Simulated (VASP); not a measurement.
# Ti2Al6HF in VASP: notebook

Runs on Ti2Al6HF. Level: PBE. Tasks: single point.

All numbers are computed with VASP 6.6.1; they aren't measurements. Logs are shortened: lines on timing, memory, paths and dates and some standing lists are left out, and cuts for length are marked.

## Step 1: The cell of the first run

The cell holds a slab with vacuum, 10 atoms: a = 5.097 Å, b = 5.097 Å, c = 22.136 Å, α = 90.00°, β = 90.00°, γ = 64.48°.

## Step 2: Single point, PBE

Input file INCAR:

```
ALGO     = Normal         # electronic algorithm
DIPOL    = 0.5 0.5 0.312
EDIFF    = 1E-7           # SCF threshold, eV
ENCUT    = 520            # plane-wave cutoff, eV
GGA      = PE             # functional
IDIPOL   = 3            
ISIF     = 2              # what is computed and relaxed
ISMEAR   = 0              # smearing method
LASPH    = T              # aspherical terms in the spheres
LCHARG   = T              # write CHGCAR
LDIPOL   = T            
LELF     = T              # ELF
LREAL    = F              # projectors in reciprocal space
LVACPOTAV= T            
LVHAR    = T            
LWAVE    = F              # write WAVECAR
NBANDS   = 36             # bands
NELM     = 60             # most SCF steps
PREC     = Accurate       # precision mode
SIGMA    = 0.1            # smearing width, eV
```

Input file KPOINTS:

```
k-points
0
Gamma
  6 6 1
```

Input file POSCAR:

```
Ti2Al6HF
1.0
    5.0969736979      0.0000000000      0.0000000000
    2.1961599276      4.5995676372      0.0000000000
    0.0000000000      0.0000000000     22.1361794262
Al Ti F H
6 2 1 1
Direct
    0.5000000000      0.0000000000      0.1806996557
    0.0000000000      0.5000000000      0.1806996557
    0.0000000000      0.0000000000      0.2421138078
    0.0000000000      0.5000000000      0.3076271417
    0.5000000000      0.0000000000      0.3076271417
    0.5000000000      0.5000000000      0.3675512052
    0.5000000000      0.5000000000      0.2421138078
    0.0000000000      0.0000000000      0.3646643711
   -0.0814208636      0.0000000000      0.4615150261
    0.0814208636      0.0000000000      0.4615150261
```

Potentials or basis: VASP PAW PBE potentials, release 64 (Al, Ti_sv, F, H).

Started as:

```bash
$ cat potpaw_PBE.64/Al/POTCAR potpaw_PBE.64/Ti_sv/POTCAR potpaw_PBE.64/F/POTCAR potpaw_PBE.64/H/POTCAR > POTCAR
$ mpirun -np 1 vasp_std > vasp.out
```

OUTCAR:

```text
EDIFF = 1E-7
   ENCUT = 520
   GGA = PE
   ISIF = 2
   ISMEAR = 0
   LASPH = T
   LREAL = F
   NELM = 60
   PREC = Accurate

 ion  position               nearest neighbor table
   1  0.500  0.000  0.181-   2 2.72   2 2.72   5 2.81   7 2.89   7 2.89   3 2.89   3 2.89
   2  0.000  0.500  0.181-   1 2.72   1 2.72   4 2.81   3 2.89   3 2.89   7 2.89   7 2.89
   3  0.000  0.000  0.242-   8 2.71   7 2.72   7 2.72   2 2.89   2 2.89   1 2.89   1 2.89   4 2.93
                             4 2.93   5 2.93   5 2.93
   4  0.000  0.500  0.308-   5 2.72   5 2.72   2 2.81   8 2.84   8 2.84   6 2.87   6 2.87   3 2.93
                             3 2.93   7 2.93   7 2.93
   5  0.500  0.000  0.308-   4 2.72   4 2.72   1 2.81   8 2.84   8 2.84   6 2.87   6 2.87   7 2.93
                             7 2.93   3 2.93   3 2.93
   6  0.500  0.500  0.368-   8 2.72   8 2.72   7 2.78   5 2.87   5 2.87   4 2.87   4 2.87
   7  0.500  0.500  0.242-   3 2.72   3 2.72   6 2.78   1 2.89   1 2.89   2 2.89   2 2.89   5 2.93
                             5 2.93   4 2.93   4 2.93
   8  0.000  0.000  0.365-   9 2.18   3 2.71   6 2.72   6 2.72   4 2.84   4 2.84   5 2.84   5 2.84

   9  0.919  0.000  0.462-  10 0.83   8 2.18
  10  0.081  0.000  0.462-   9 0.83

  LATTYP: Found a base centered orthorhombic cell.
 ALAT       =     5.4378987651
 B/A-ratio  =     1.5856128664
 C/A-ratio  =     4.0707229727

  Lattice vectors:

 A1 = (  -2.1961599276,  -4.5995676372,   0.0000000000)
 A2 = (   5.0969736979,   0.0000000000,   0.0000000000)
 A3 = (   0.0000000000,   0.0000000000,  22.1361794262)

Analysis of symmetry for initial positions (statically):
=====================================================================
 Subroutine PRICEL returns:
 Original cell was already a primitive cell.

 Routine SETGRP: Setting up the symmetry group for a
 base centered orthorhombic supercell.

 Subroutine GETGRP returns: Found  1 space group operations
 (whereof  1 operations were pure point group operations)
 out of a pool of  8 trial point group operations.

The static configuration has the point symmetry C_1 .

Analysis of symmetry for dynamics (positions and initial velocities):
=====================================================================
 Subroutine PRICEL returns:
 Original cell was already a primitive cell.

 Routine SETGRP: Setting up the symmetry group for a
 base centered orthorhombic supercell.

 Subroutine GETGRP returns: Found  1 space group operations
 (whereof  1 operations were pure point group operations)
 out of a pool of  8 trial point group operations.

The dynamic configuration has the point symmetry C_1 .

 Subroutine INISYM returns: Found  1 space group operations
 (whereof  1 operations are pure point group operations),
 and found     1 'primitive' translations

----------------------------------------------------------------------------------------

                                     Primitive cell

  volume of cell :     518.9578

  direct lattice vectors                    reciprocal lattice vectors
     5.096973698  0.000000000  0.000000000     0.196194852 -0.093677342  0.000000000
     2.196159928  4.599567637  0.000000000     0.000000000  0.217411739  0.000000000
     0.000000000  0.000000000 22.136179426     0.000000000  0.000000000  0.045174914

  length of vectors
     5.096973698  5.096973698 22.136179426     0.217411739  0.217411739  0.045174914

  position of ions in fractional coordinates (direct lattice)
     0.500000000  0.000000000  0.180699656
     0.000000000  0.500000000  0.180699656
     0.000000000  0.000000000  0.242113808
     0.000000000  0.500000000  0.307627142
     0.500000000  0.000000000  0.307627142
     0.500000000  0.500000000  0.367551205
     0.500000000  0.500000000  0.242113808
     0.000000000  0.000000000  0.364664371
     0.918579136  0.000000000  0.461515026
     0.081420864  0.000000000  0.461515026

  ion indices of the primitive-cell ions
   primitive index   ion index
                 1           1
                 2           2
                 3           3
                 4           4
                 5           5
                 6           6
                 7           7
                 8           8
                 9           9
                10          10

----------------------------------------------------------------------------------------

 KPOINTS: k-points

Automatic generation of k-mesh.
 Grid dimensions read from file:
 generate k-points for:    6    6    1

 Generating k-lattice:

  Cartesian coordinates                     Fractional coordinates (reciprocal lattice)
     0.032699142 -0.015612890  0.000000000     0.166666667  0.000000000  0.000000000
     0.000000000  0.036235290  0.000000000     0.000000000  0.166666667  0.000000000
     0.000000000  0.000000000  0.045174914     0.000000000  0.000000000  1.000000000

  Length of vectors
     0.036235290  0.036235290  0.045174914

  Shift w.r.t. Gamma in fractional coordinates (k-lattice)
     0.000000000  0.000000000  0.000000000

 Subroutine IBZKPT returns following result:
 ===========================================

 Found     20 irreducible k-points:

 Following reciprocal coordinates:
            Coordinates               Weight
  0.000000  0.000000  0.000000      1.000000
  0.166667 -0.000000  0.000000      2.000000
  0.000000 -0.166667  0.000000      2.000000
  0.333333 -0.000000  0.000000      2.000000
  0.000000 -0.333333  0.000000      2.000000
  0.500000 -0.000000  0.000000      1.000000
[... 12 lines left out ...]
 -0.333333  0.333333  0.000000      2.000000
  0.500000  0.500000  0.000000      1.000000
   k-points           NKPTS =     20   k-points in BZ     NKDIM =     20   number of bands    NBANDS=     36
   number of dos      NEDOS =    301   number of ions     NIONS =     10
   total plane-waves  NPLWV = 268800
   dimension x,y,z NGX =    40 NGY =   40 NGZ =  168
   dimension x,y,z NGXF=    80 NGYF=   80 NGZF=  336
   ions per type =               6   2   1   1
   NGX,Y,Z   is equivalent  to a cutoff of  13.05, 13.05, 12.62 a.u.
   NGXF,Y,Z  is equivalent  to a cutoff of  26.09, 26.09, 25.23 a.u.
 SYSTEM =  unknown system
   PREC   = accura    normal or accurate (medium, high low for compatibility)
   ISTART =      0    job   : 0-new  1-cont  2-samecut
   ICHARG =      2    charge: 1-file 2-atom 10-const
   ISPIN  =      1    spin polarized calculation?
   LNONCOLLINEAR =      F non collinear calculations
   LSORBIT =      F    spin-orbit coupling
   LASPH  =      T    aspherical Exc in radial PAW
   ENCUT  =  520.0 eV  38.22 Ry    6.18 a.u.   9.48  9.48 41.16*2*pi/ulx,y,z
   NELM   =     60;   NELMIN=  2; NELMDL= -5     # of ELM steps
   EDIFF  = 0.1E-06   stopping-criterion for ELM
   LREAL  =      F    real-space projection
   EDIFFG = 0.1E-05   stopping-criterion for IOM
   NSW    =      0    number of steps for IOM
   IBRION =     -1    ionic relax: 0-MD 1-quasi-New 2-CG
   NFREE  =      0    steps in history (QN), initial steepest desc. (CG)
   ISIF   =      2    stress and relaxation
   ISYM   =      2    0-nonsym 1-usesym 2-fastsym
   POTIM  = 0.5000    time-step for ionic-motion
   TEBEG  =    0.0;   TEEND  =   0.0 temperature during run
   PSTRESS=    0.0 pullay stress
   NELECT =      50.0000    total number of electrons
   NUPDOWN=      -1.0000    fix difference up-down
   EMIN   =  10.00;   EMAX   =-10.00  energy-range for DOS
   EFERMI =   0.00;   METHOD = LEGACY
   ISMEAR =     0;   SIGMA  =   0.10  broadening in eV -4-tet -1-fermi 0-gaus
   EFERMI_NEDOS =   21; number of points for ismear=-14 and -15
   IALGO  =     38    algorithm
   IMIX   =      4    mixing-type and parameters
     AMIX     =   0.40;   BMIX     =  1.00
     AMIX_MAG =   1.60;   BMIX_MAG =  1.00
  volume/ion in A,a.u.               =      51.90       350.21
  Fermi-wavevector in a.u.,A,eV,Ry     =   0.750506  1.418251  7.663607  0.563259
  Thomas-Fermi vector in A             =   1.847273
   LORBIT       =      0    0 simple, 1 ext, 2 COOP (PROOUT), +10 PAW based schemes
   GGA     = PE    functional components
   LHFCALC =     F    Hartree Fock is set to
   AEXX    =    0.0000 exact exchange contribution
   IVDW    =     0    specifies the selected vdW correction
   LEPSILON=     F    determine dielectric tensor
   LRPA    =     F    only Hartree local field effects (RPA)
 non-spin polarized calculation
 Gauss-broadening in eV      SIGMA  =   0.10
  energy-cutoff  :      520.00
  volume of cell :      518.96
 maximum number of plane-waves:     14010
 NGX is ok and might be reduce to    40

 dipolmoment           0.000000      0.000000      0.137441 electrons x Angstroem

 number of electron      50.0000002 magnetization

 dipolmoment           0.000000      0.000000     -0.119216 electrons x Angstroem

 Free energy of the ion-electron system (eV)
  ---------------------------------------------------
  ext. energy  EPLUGINS =         0.00000000
  ---------------------------------------------------
  free energy    TOTEN  =       -43.49614309 eV

  energy without entropy =      -43.45890340  energy(sigma->0) =      -43.47752324

 E-fermi :  -0.5711     XC(G=0):  -3.8800

 val. band max:       -0.5744279365   @ k =  -0.1667   0.5000   0.0000
 cond. band min:      -0.5399187149   @ k =   0.0000  -0.3333   0.0000
 fundamental gap:      0.0345092216
 Fermi energy:        -0.5710649708

 k-point     1 :       0.0000    0.0000    0.0000
  band No.  band energies     occupation
      1     -57.6233      2.00000
      2     -57.2337      2.00000
      3     -34.1673      2.00000
      4     -33.8745      2.00000
      5     -33.7364      2.00000
      6     -33.5929      2.00000
[... 28 lines left out ...]
     35       2.1337      0.00000
     36       2.2343      0.00000
[... 710 lines left out ...]
      6     -33.5927      2.00000
[... 28 lines left out ...]
     35       2.6373      0.00000
     36       2.9736      0.00000

------------------------ aborting loop because EDIFF is reached ----------------------------------------

  FORCE on cell =-STRESS in cart. coord.  units (eV):
  Direction    XX          YY          ZZ          XY          YZ          ZX
  --------------------------------------------------------------------------------------
  -------------------------------------------------------------------------------------
  Total        3.8310149     -4.0322707      0.5693530     -1.2153132     -0.3839735      1.1815361
  in kB       11.8274835    -12.4488200      1.7577623     -3.7520338     -1.1854404      3.6477538
  external PRESSURE =       0.3788086 kB  Pullay stress =       0.0000000 kB

 VOLUME and BASIS-vectors are now :
 -----------------------------------------------------------------------------
  energy-cutoff  :      520.00
  volume of cell :      518.96
      direct lattice vectors                 reciprocal lattice vectors
     5.096973698  0.000000000  0.000000000     0.196194852 -0.093677342  0.000000000
     2.196159928  4.599567637  0.000000000     0.000000000  0.217411739  0.000000000
     0.000000000  0.000000000 22.136179426     0.000000000  0.000000000  0.045174914

 POSITION                                       TOTAL-FORCE (eV/Angst)
 -----------------------------------------------------------------------------------
      2.54849      0.00000      4.00000         0.006208      0.010136      0.599343
      1.09808      2.29978      4.00000        -0.017886     -0.000903      0.599278
      0.00000      0.00000      5.35947        -0.023441     -0.002296     -0.763352
      1.09808      2.29978      6.80969        -0.016331      0.012948     -0.025763
      2.54849      0.00000      6.80969         0.014666     -0.015082     -0.014978
      3.64657      2.29978      8.13618        -0.048738      0.351626     -0.138916
      3.64657      2.29978      5.35947         0.029663     -0.002566     -0.517417
      0.00000      0.00000      8.07228        -0.481577     -0.174153     -0.682874
      4.68197      0.00000     10.21618       -10.296490      0.057727     -0.026187
      0.41500      0.00000     10.21618        10.833927     -0.237438      0.970866
 -----------------------------------------------------------------------------------
    total drift:                                0.000225     -0.000195      0.000730

  FREE ENERGIE OF THE ION-ELECTRON SYSTEM (eV)
  ---------------------------------------------------
  free  energy   TOTEN  =       -43.4961430856 eV

  energy  without entropy=      -43.4589033977  energy(sigma->0) =      -43.47752324

 vacuum level on the upper side and lower side of the slab         2.693         3.614
```

Wall time 8 min (1 thread of AMD EPYC 9R45 (Zen 5), shared host); peak memory 0.76 GiB.

Results:

- Free energy: -43.4961 eV
- Largest force: 10.880 eV/Å
- Band gap on the k mesh: zero (bands 25 and 26 overlap by 0.43 eV)

Forces on the atoms (eV/Å):
```
Al    0.006   0.010   0.599
Al   -0.018  -0.001   0.599
Al   -0.023  -0.002  -0.763
Al   -0.016   0.013  -0.026
Al    0.015  -0.015  -0.015
Al   -0.049   0.352  -0.139
Ti    0.030  -0.003  -0.517
Ti   -0.482  -0.174  -0.683
F   -10.296   0.058  -0.026
H    10.834  -0.237   0.971
```

Levels at points of the mesh, in eV from the Fermi level:
| k point | band 21 | band 22 | band 23 | band 24 | band 25 | band 26 | band 27 | band 28 | band 29 | band 30 |
| --- | --- | --- | --- | --- | --- | --- | --- | --- | --- | --- |
| (0.00, 0.00, 0.00) | -1.15 | -1.12 | -1.10 | -0.92 | -0.42 | -0.17 | 0.31 | 0.81 | 1.31 | 1.66 |
| (0.50, 0.00, 0.00) | -1.45 | -0.63 | -0.57 | -0.26 | -0.07 | 0.22 | 0.76 | 0.78 | 1.05 | 1.55 |
| (0.00, 0.50, 0.00) | -1.45 | -0.63 | -0.54 | -0.26 | -0.07 | 0.22 | 0.64 | 0.78 | 1.06 | 1.58 |
| (0.50, 0.50, 0.00) | -1.82 | -0.86 | -0.37 | 0.04 | 0.23 | 0.25 | 0.50 | 0.64 | 0.79 | 1.26 |

## Step 3: Single point, PBE

Input file INCAR:

```
SYSTEM = Ti2Al6HF
PREC = Accurate
ENCUT = 520
EDIFF = 1E-6
ISMEAR = 0
SIGMA = 0.1
LREAL = .FALSE.
LASPH = .TRUE.
NELM = 80
ALGO = Normal
ISIF = 2
LWAVE = .FALSE.
LCHARG = .FALSE.
LDIPOL = .TRUE.
IDIPOL = 3
DIPOL = 0.5 0.5 0.306
GGA = PE
NBANDS = 36
```

Input file KPOINTS:

```
regular mesh
0
G
  6 6 1
  0 0 0
```

POSCAR: that of step 2 with these lines changed.

```diff
@@ -16,3 +16,3 @@
     0.0000000000      0.0000000000      0.3646643711
-   -0.0814208636      0.0000000000      0.4615150261
-    0.0814208636      0.0000000000      0.4615150261
+   -0.1335105967      0.0000000000      0.4326030812
+    0.1335105967      0.0000000000      0.4326030812
```

Potentials or basis: VASP PAW PBE potentials, release 64 (Al, Ti_sv, F, H).

Started as:

```bash
$ cat potpaw_PBE.64/Al/POTCAR potpaw_PBE.64/Ti_sv/POTCAR potpaw_PBE.64/F/POTCAR potpaw_PBE.64/H/POTCAR > POTCAR
$ mpirun -np 1 vasp_std > vasp.out
```

It took 8.1 min on 1 thread of AMD EPYC 9R45 (Zen 5), shared host; peak memory 0.76 GiB.

Results (log left out):

| Item | Value |
| --- | --- |
| Free energy | -42.8947 eV |
| Largest force | 8.179 eV/Å |
| Band gap on the k mesh | zero (bands 25 and 26 overlap by 0.41 eV) |

Forces on the atoms (eV/Å):
```
Al   0.016 -0.040  0.581
Al  -0.024  0.008  0.642
Al  -0.048 -0.060 -1.126
Al   0.046 -0.030 -0.207
Al  -0.039 -0.003 -0.544
Al  -0.049  0.837 -0.098
Ti  -0.001  0.102 -0.272
Ti   1.687 -0.212 -5.672
F   -5.354 -0.144  6.182
H    3.766 -0.459  0.514
```

Levels at points of the mesh, in eV from the Fermi level:
```csv
k point,band 23,band 24,band 25,band 26,band 27,band 28
"(0.00, 0.00, 0.00)",-1.03,-0.96,-0.47,-0.17,0.33,1.01
"(0.50, 0.00, 0.00)",-0.60,-0.25,-0.13,0.34,0.81,0.90
"(0.00, 0.50, 0.00)",-0.39,-0.29,-0.07,0.21,0.45,0.93
"(0.50, 0.50, 0.00)",-0.45,-0.10,0.19,0.63,0.73,0.87
```

The gap in the log of VASP goes by the Fermi energy; the results here count the filled bands.